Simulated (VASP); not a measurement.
# Zr4HSe8F in VASP: further runs

Zr4HSe8F is run at these levels: PBE+D3(BJ); tasks: single point.

Everything below comes from runs of VASP 6.6.1. Logs are shortened: lines on timing, memory, paths and dates and some standing lists are left out, and cuts for length are marked.

## (1) The cell of the first run

The cell holds a slab with vacuum, 14 atoms: a = 7.600 Å, b = 7.600 Å, c = 13.900 Å, α = 90.00°, β = 90.00°, γ = 120.00°.

## (2) Single point, PBE+D3(BJ)

The input, INCAR:

```
SYSTEM = Zr4HSe8F
PREC = Accurate ; ENCUT = 520
EDIFF = 1E-6 ; ISMEAR = -1
SIGMA = 0.05 ; LREAL = .False.
LASPH = .True. ; NELM = 120
ALGO = Normal ; ISIF = 2
LWAVE = .False. ; LCHARG = .False.
GGA = PE ; IVDW = 12
NBANDS = 65 ; GGA_COMPAT = .False.
NELMDL = -8
```

The input, KPOINTS:

```
regular mesh
0
Gamma
  2 2 1
  0 0 0
```

The input, POSCAR:

```
Zr4HSe8F
1.0
    7.6000000000      0.0000000000      0.0000000000
   -3.8000000000      6.5817930000      0.0000000000
    0.0000000000      0.0000000000     13.9000000000
Zr Se F H
4 8 1 1
Direct
    0.0117968670      0.0076726813      0.1790647482
   -0.0124052934      0.4857946763      0.1714604317
    0.5161932418     -0.0480872006      0.1796402878
    0.4937074642      0.4513359809      0.1614244604
    0.3605921935      0.1411317554      0.2691007194
    0.1829751322      0.3198976328      0.0479280576
    0.3358482527      0.6294333474      0.2814172662
    0.1608856855      0.7976397921      0.0655035971
    0.8440507340      0.1480751522      0.3058489209
    0.6654803303      0.3011185554      0.0549136691
    0.8455806168      0.6446875494      0.2877050360
    0.7126180842      0.8499203788      0.0551438849
    0.0979575716      1.0015204064      0.4948345324
    0.2422351513      1.0541808288      0.4809352518
```

Potentials or basis: VASP PAW PBE potentials, release 64 (Zr_sv, Se, F, H).

Command:

```bash
cat potpaw_PBE.64/Zr_sv/POTCAR potpaw_PBE.64/Se/POTCAR potpaw_PBE.64/F/POTCAR potpaw_PBE.64/H/POTCAR > POTCAR
mpirun -np 1 vasp_std > vasp.out
```

OUTCAR:

```text
SYSTEM = Zr4HSe8F
   PREC = Accurate
   ENCUT = 520
   EDIFF = 1E-6
   ISMEAR = -1
   LREAL = .False.
   LASPH = .True.
   NELM = 120
   ISIF = 2
   GGA = PE
   IVDW = 12
   NELMDL = -8
 IVDW          = 12

 ion  position               nearest neighbor table
   1  0.012  0.008  0.179-  12 2.62   5 2.63   9 2.69   6 2.75  11 2.83   8 2.85   4 3.53   3 3.57
                             2 3.73   2 3.88
   2  0.988  0.486  0.171-   8 2.53  11 2.56  10 2.67   7 2.76   9 2.91   6 2.94   4 3.63   1 3.73
                             3 3.80   3 3.84   1 3.88
   3  0.516  0.952  0.180-   7 2.55   5 2.59  12 2.64   9 2.79   8 2.83  10 2.89   1 3.57   4 3.73
                             2 3.80   2 3.84   4 3.89
   4  0.494  0.451  0.161-   5 2.54  10 2.59   6 2.59   7 2.77  11 2.91  12 3.01   1 3.53   2 3.63
                             3 3.73   3 3.89
   5  0.361  0.141  0.269-   4 2.54   3 2.59   1 2.63
   6  0.183  0.320  0.048-   4 2.59   1 2.75   2 2.94
   7  0.336  0.629  0.281-   3 2.55   2 2.76   4 2.77
   8  0.161  0.798  0.066-   2 2.53   3 2.83   1 2.85
   9  0.844  0.148  0.306-   1 2.69   3 2.79   2 2.91
  10  0.665  0.301  0.055-   4 2.59   2 2.67   3 2.89
  11  0.846  0.645  0.288-   2 2.56   1 2.83   4 2.91
  12  0.713  0.850  0.055-   1 2.62   3 2.64   4 3.01
  13  0.098  0.002  0.495-  14 0.98
  14  0.242  0.054  0.481-  13 0.98

  LATTYP: Found a hexagonal cell.
 ALAT       =     7.6000000000
 C/A-ratio  =     1.8289473684

  Lattice vectors:

 A1 = (   7.6000000000,   0.0000000000,   0.0000000000)
 A2 = (  -3.8000000000,   6.5817930000,   0.0000000000)
 A3 = (   0.0000000000,   0.0000000000,  13.9000000000)

Analysis of symmetry for initial positions (statically):
=====================================================================
 Subroutine PRICEL returns:
 Original cell was already a primitive cell.

 Routine SETGRP: Setting up the symmetry group for a
 hexagonal supercell.

 Subroutine GETGRP returns: Found  1 space group operations
 (whereof  1 operations were pure point group operations)
 out of a pool of 24 trial point group operations.

The static configuration has the point symmetry C_1 .

Analysis of symmetry for dynamics (positions and initial velocities):
=====================================================================
 Subroutine PRICEL returns:
 Original cell was already a primitive cell.

 Routine SETGRP: Setting up the symmetry group for a
 hexagonal supercell.

[... 121 lines left out ...]
   EFERMI =   0.00;   METHOD = LEGACY
   ISMEAR =    -1;   SIGMA  =   0.05  broadening in eV -4-tet -1-fermi 0-gaus
   EFERMI_NEDOS =   21; number of points for ismear=-14 and -15
   IALGO  =     38    algorithm
   IMIX   =      4    mixing-type and parameters
     AMIX     =   0.40;   BMIX     =  1.00
     AMIX_MAG =   1.60;   BMIX_MAG =  1.00
  volume/ion in A,a.u.               =      49.66       335.15
  Fermi-wavevector in a.u.,A,eV,Ry     =   0.869017  1.642205 10.274998  0.755191
  Thomas-Fermi vector in A             =   1.987779
   LORBIT       =      0    0 simple, 1 ext, 2 COOP (PROOUT), +10 PAW based schemes
   GGA     = PE    functional components
   LHFCALC =     F    Hartree Fock is set to
   AEXX    =    0.0000 exact exchange contribution
   IVDW    =    12    specifies the selected vdW correction
   LEPSILON=     F    determine dielectric tensor
   LRPA    =     F    only Hartree local field effects (RPA)
 non-spin polarized calculation
  energy-cutoff  :      520.00
  volume of cell :      695.30
 maximum number of plane-waves:     18741
 NGX is ok and might be reduce to    60
   NGX = 29   NGY = 29   NGZ = 51

 number of electron     104.0000004 magnetization

 Free energy of the ion-electron system (eV)
  ---------------------------------------------------
  ext. energy  EPLUGINS =         0.00000000
  ---------------------------------------------------
  free energy    TOTEN  =       -85.11810635 eV

  energy without entropy =      -85.11785197  energy(sigma->0) =      -85.11797916

 E-fermi :  -0.9850     XC(G=0):  -5.2024

 val. band max:       -1.3589724118   @ k =   0.0000   0.0000   0.0000
 cond. band min:      -0.6059452868   @ k =   0.0000   0.0000   0.0000
 fundamental gap:      0.7530271250
 Fermi energy:        -0.9849788823

 k-point     1 :       0.0000    0.0000    0.0000
  band No.  band energies     occupation
      1     -50.6419      2.00000
      2     -50.6145      2.00000
      3     -50.5790      2.00000
      4     -50.4408      2.00000
      5     -28.7912      2.00000
      6     -28.7048      2.00000
[... 257 lines left out ...]
     63       1.6829      0.00000
     64       1.7539      0.00000
 [bands above 64 left out]

------------------------ aborting loop because EDIFF is reached ----------------------------------------

 Edisp (eV)   -3.28545

 E8    (eV) :    -1.5505

  FORCE on cell =-STRESS in cart. coord.  units (eV):
  Direction    XX          YY          ZZ          XY          YZ          ZX
  --------------------------------------------------------------------------------------
  -------------------------------------------------------------------------------------
  Total      -1.96614    -1.83959    -1.55094    -0.31013    -0.21222    -1.04760
  in kB      -4.53058    -4.23895    -3.57383    -0.71462    -0.48903    -2.41397
  external pressure =       -4.11 kB  Pullay stress =        0.00 kB

 VOLUME and BASIS-vectors are now :
 -----------------------------------------------------------------------------
  energy-cutoff  :      520.00
  volume of cell :      695.30
      direct lattice vectors                 reciprocal lattice vectors
     7.600000000  0.000000000  0.000000000     0.131578947  0.075967141  0.000000000
    -3.800000000  6.581793000  0.000000000     0.000000000  0.151934283  0.000000000
     0.000000000  0.000000000 13.900000000     0.000000000  0.000000000  0.071942446

 POSITION                                       TOTAL-FORCE (eV/Angst)
 -----------------------------------------------------------------------------------
      0.06050      0.05050      2.48900        -0.226976     -1.024664     -0.031587
      5.65970      3.19740      2.38330         0.247731      0.029721      0.151775
      0.30580      6.26529      2.49700         0.203855      0.149663     -0.758705
      2.03710      2.97060      2.24380        -0.043829      1.063588     -0.150914
      2.20420      0.92890      3.74050        -0.508019      0.357741      1.554653
      0.17500      2.10550      0.66620        -0.066263     -0.242379      0.586874
      0.16060      4.14280      3.91170         0.218363     -0.251704      0.202739
     -1.80830      5.24990      0.91050         0.366694      0.618694     -0.227736
      5.85210      0.97460      4.25130         0.079727     -0.401552     -1.235816
      3.91340      1.98190      0.76330         0.481776     -0.033193     -0.110614
      3.97660      4.24320      3.99910        -0.356919      0.166812     -0.168114
      2.18620      5.59400      0.76650        -0.388800     -0.435778      0.223448
      0.73870      0.01001      6.87820         1.764590      0.674794     -0.358184
      1.63510      0.35661      6.68500        -1.771930     -0.671745      0.322181
 -----------------------------------------------------------------------------------
    total drift:                                0.000208     -0.000197      0.000335

  FREE ENERGIE OF THE ION-ELECTRON SYSTEM (eV)
  ---------------------------------------------------
  free  energy   TOTEN  =       -88.4035523636 eV

  energy  without entropy=      -88.4032979915  energy(sigma->0) =      -88.40342518
```

Run time: 15 min. Hardware: 1 thread of Intel Xeon 8259CL, shared host; peak memory 0.84 GiB.

What came out:

```
Free energy                : -88.4036 eV
Largest force              : 1.923 eV/Å
Band gap on the k mesh     : 0.75 eV
Dispersion energy per atom : -0.235 eV
```

Forces on the atoms (eV/Å):
```
Zr  -0.227 -1.025 -0.032
Zr   0.248  0.030  0.152
Zr   0.204  0.150 -0.759
Zr  -0.044  1.064 -0.151
Se  -0.508  0.358  1.555
Se  -0.066 -0.242  0.587
Se   0.218 -0.252  0.203
Se   0.367  0.619 -0.228
Se   0.080 -0.402 -1.236
Se   0.482 -0.033 -0.111
Se  -0.357  0.167 -0.168
Se  -0.389 -0.436  0.223
F    1.765  0.675 -0.358
H   -1.772 -0.672  0.322
```

Caveat: the k points lie up to 0.48 Å⁻¹ apart; the atoms stand as in a frame of molecular dynamics.

## (3) Single point, PBE+D3(BJ)

The input, INCAR:

```
  PREC = Accurate
  ENCUT = 520
  EDIFF = 1E-6
  ISMEAR = -1
  SIGMA = 0.05
  LREAL = F
  LASPH = T
  NELM = 120
  ALGO = Normal
  ISIF = 2
  LWAVE = F
  LCHARG = F
  GGA = PE
  IVDW = 12
  NBANDS = 65
  GGA_COMPAT = F
  NELMDL = -8
```

The input, KPOINTS:

```
regular mesh
0
Gamma
  2 2 1
```

The input, POSCAR:

```
Zr4HSe8F
1.0
    7.6000000000      0.0000000000      0.0000000000
   -3.8000000000      6.5817930000      0.0000000000
    0.0000000000      0.0000000000     13.9000000000
Zr Se F H
4 8 1 1
Direct
    0.0034732458     -0.0011850874      0.1820215827
   -0.0098996644      0.4832269869      0.1692158273
    0.5230878325     -0.0484822297      0.1809856115
    0.4907304396      0.4532503529      0.1581223022
    0.3660680489      0.1360571504      0.2723597122
    0.1891823076      0.3163119837      0.0461438849
    0.3301040564      0.6232344287      0.2785251799
    0.1604273409      0.7980652081      0.0688129496
    0.8456352998      0.1400074417      0.3046187050
    0.6609889787      0.2998726943      0.0578129496
    0.8501527479      0.6536212853      0.2885827338
    0.7024100786      0.8375833151      0.0527410072
    0.1032196597      1.0123077405      0.5113093525
    0.2141496875      1.0488783224      0.4740935252
```

Potentials or basis: VASP PAW PBE potentials, release 64 (Zr_sv, Se, F, H).

Command:

```bash
cat potpaw_PBE.64/Zr_sv/POTCAR potpaw_PBE.64/Se/POTCAR potpaw_PBE.64/F/POTCAR potpaw_PBE.64/H/POTCAR > POTCAR
mpirun -np 1 vasp_std > vasp.out
```

It took 16 min on 1 thread of Intel Xeon 8259CL, shared host; peak memory 0.84 GiB.

It converged, with:

- Free energy: -88.3975 eV
- Largest force: 2.189 eV/Å
- Band gap on the k mesh: 0.86 eV
- Dispersion energy per atom: -0.235 eV

Forces on the atoms (eV/Å):
```
Zr   0.625 -0.943 -0.280
Zr  -0.042  0.277  0.286
Zr  -0.296  0.165 -0.727
Zr   0.080  0.669  0.622
Se  -0.977  0.700  0.957
Se  -0.593 -0.411  0.436
Se   0.310 -0.225  0.467
Se   0.359  0.567 -0.504
Se  -0.174 -0.121 -0.827
Se   0.878 -0.290 -0.424
Se  -0.066 -0.245 -0.348
Se  -0.106 -0.157  0.425
F   -1.663 -0.570  1.216
H    1.663  0.584 -1.298
```

Levels at points of the mesh, in eV from the valence-band top:
```
           k point  band 49  band 50  band 51  band 52  band 53  band 54  band 55  band 56
(0.00, 0.00, 0.00)    -0.82    -0.77    -0.08     0.00     0.86     0.98     1.08     1.55
(0.50, 0.00, 0.00)    -0.87    -0.67    -0.56    -0.34     1.27     1.28     1.46     1.89
(0.00, 0.50, 0.00)    -0.75    -0.63    -0.58    -0.39     1.07     1.26     1.69     1.83
(0.50, 0.50, 0.00)    -0.81    -0.70    -0.59    -0.38     1.02     1.23     1.46     1.67
```

Caveat: the k points lie up to 0.48 Å⁻¹ apart; the atoms stand as in a frame of molecular dynamics.

## (4) Single point, PBE+D3(BJ)

The input, INCAR:

```
SYSTEM = Zr4HSe8F
PREC = Accurate
ENCUT = 520
EDIFF = 1E-6
ISMEAR = -1
SIGMA = 0.05
LREAL = .False.
LASPH = .True.
NELM = 120
ALGO = Normal
ISIF = 2
LWAVE = .False.
LCHARG = .False.
GGA = PE
IVDW = 12
NBANDS = 65
GGA_COMPAT = .False.
NELMDL = -8
```

The input, KPOINTS:

```
regular mesh
0
Gamma
  2 2 1
  0 0 0
```

The input, POSCAR:

```
Zr4HSe8F
1.0
    7.6000000000      0.0000000000      0.0000000000
   -3.8000000000      6.5817930000      0.0000000000
    0.0000000000      0.0000000000     13.9000000000
Zr Se F H
4 8 1 1
Direct
    0.0045461649      0.0016712771      0.1755899281
   -0.0097952887      0.4753567911      0.1702374101
    0.5229469920     -0.0447902266      0.1807697842
    0.4872439184      0.4500141527      0.1617050360
    0.3699030742      0.1401745695      0.2752805755
    0.1877282872      0.3161144691      0.0496402878
    0.3299013303      0.6155921342      0.2763093525
    0.1638715151      0.8003746092      0.0672302158
    0.8392970020      0.1352518987      0.3049496403
    0.6568889061      0.2961199175      0.0583956835
    0.8468013705      0.6518132673      0.2935683453
    0.7094696650      0.8440709089      0.0539928058
    0.1184411546      1.0269086251      0.5146187050
    0.1656896663      0.9709056484      0.4706474820
```

Command:

```bash
cat potpaw_PBE.64/Zr_sv/POTCAR potpaw_PBE.64/Se/POTCAR potpaw_PBE.64/F/POTCAR potpaw_PBE.64/H/POTCAR > POTCAR
mpirun -np 1 vasp_std > vasp.out
```

Wall time 15 min (1 thread of Intel Xeon 8259CL, shared host); peak memory 0.84 GiB.

Results (log left out):

* Free energy: -88.3371 eV
* Largest force: 1.600 eV/Å
* Band gap on the k mesh: 0.79 eV
* Dispersion energy per atom: -0.234 eV

Forces on the atoms (eV/Å):
```
Zr   0.757 -1.281  0.589
Zr  -0.618  0.974  0.326
Zr  -0.427  0.055 -0.618
Zr   0.750  0.794  0.746
Se  -1.017  0.428  0.798
Se  -0.705 -0.326 -0.041
Se   0.071  0.160  0.659
Se   0.252  0.075 -0.067
Se   0.096 -0.105 -1.009
Se   0.929 -0.148 -0.398
Se   0.292 -0.192 -1.000
Se  -0.359 -0.442  0.075
F   -0.961  0.614  1.020
H    0.939 -0.606 -1.078
```

Levels at points of the mesh, in eV from the valence-band top:
```
           k point  band 48  band 49  band 50  band 51  band 52  band 53  band 54  band 55  band 56  band 57
(0.00, 0.00, 0.00)    -0.88    -0.81    -0.76    -0.04     0.00     0.79     0.98     1.00     1.49     1.54
(0.50, 0.00, 0.00)    -1.06    -0.87    -0.62    -0.61    -0.35     1.18     1.27     1.45     1.84     1.88
(0.00, 0.50, 0.00)    -1.17    -0.74    -0.61    -0.57    -0.41     0.97     1.23     1.57     1.72     1.98
(0.50, 0.50, 0.00)    -0.99    -0.78    -0.68    -0.62    -0.38     0.98     1.14     1.51     1.58     2.15
```

Caveat: the k points lie up to 0.48 Å⁻¹ apart; the atoms stand as in a frame of molecular dynamics.

## (5) Summary

| cell | gap on the mesh (eV) | largest force (eV/Å) |
| --- | --- | --- |
| as given, atomic positions A | 0.75 | 1.92 |
| as given, atomic positions B | 0.86 | 2.19 |
| as given, atomic positions C | 0.79 | 1.60 |

Alike in all rows: task single point; level PBE+D3(BJ); potentials or basis VASP PAW PBE potentials, release 64 (Zr_sv, Se, F, H); no spin polarisation; k mesh 2 × 2 × 1; cutoff (eV) 520; smearing fermi-dirac 0.05 eV.

Caveats: all runs use coarse meshes; the atoms stand as in a frame of molecular dynamics.

Absolute energies hang on the potentials; compare differences alone.
